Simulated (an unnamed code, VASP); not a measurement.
**Mg9O8 in VASP and in the unnamed code**

```
Mg O
1.0
     0.00000    3.91600    3.91600
     3.91600    0.00000    3.91600
     3.91600    3.91600    0.00000
Mg O
9 8
Direct
  0.97067 0.08750 0.97100
  0.00529 0.99413 0.50891
  0.97870 0.48056 0.98027
  0.98049 0.48770 0.54819
  0.50832 0.99424 0.00554
  0.50035 0.99961 0.49948
  0.54956 0.48726 0.97949
  0.50148 0.48439 0.50144
  0.10651 0.65996 0.10296
  0.24840 0.25732 0.24871
  0.27850 0.23692 0.74370
  0.25763 0.74310 0.25845
  0.28685 0.73245 0.72244
  0.74341 0.23687 0.27870
  0.73836 0.24815 0.73844
  0.72540 0.73110 0.28506
  0.74007 0.77654 0.74034
```

Alike in both runs: functional PBE; dispersion D3(BJ); k mesh 2 × 2 × 2; occupations fermi-dirac, width 0.02 eV; no spin polarisation.

The unnamed code relaxed the structure, and its values are those at the end. VASP's run is a single point on that final structure, the one shown.

```csv
,VASP,unnamed code
version,VASP 6.6.1,unnamed code
potentials or method,"VASP PAW PBE potentials, release 64 (Mg, O)","scalar-relativistic, plane waves, PAW"
plane-wave cutoff (eV),520,420
valence electrons in the cell,66,138
```

The unnamed code gave:

```
rms of the force components (eV/Å) : 0.033
```

Estimate VASP's values.

rms of the force components (eV/Å): 0.048.

VASP's potentials hold 66 valence electrons a cell and the unnamed code's 138, so a difference there can come from the potentials and not from the codes.

The k mesh is coarse, so the values compare programs but aren't converged.

Cost of the runs:

|  | VASP | unnamed code |
| --- | --- | --- |
| wall time | not given | 42 s |
| run on | 1 core | 1 thread |
| processor | Intel Xeon 8259CL | Intel Xeon 6975P-C (Granite Rapids) |
| launch command | `mpirun -np 1 vasp_std > vasp.out` | `dft run input.yaml --threads 1 --pin off --max-ram 3072MiB --backend cpu --events-out ev --progress --plain --runs-dir out` |

Each run was timed once on a shared host, so it is rough. The unnamed code's time covers its whole relaxation, of 23 steps. The unnamed code was a development build. These times show the scale of the cost.
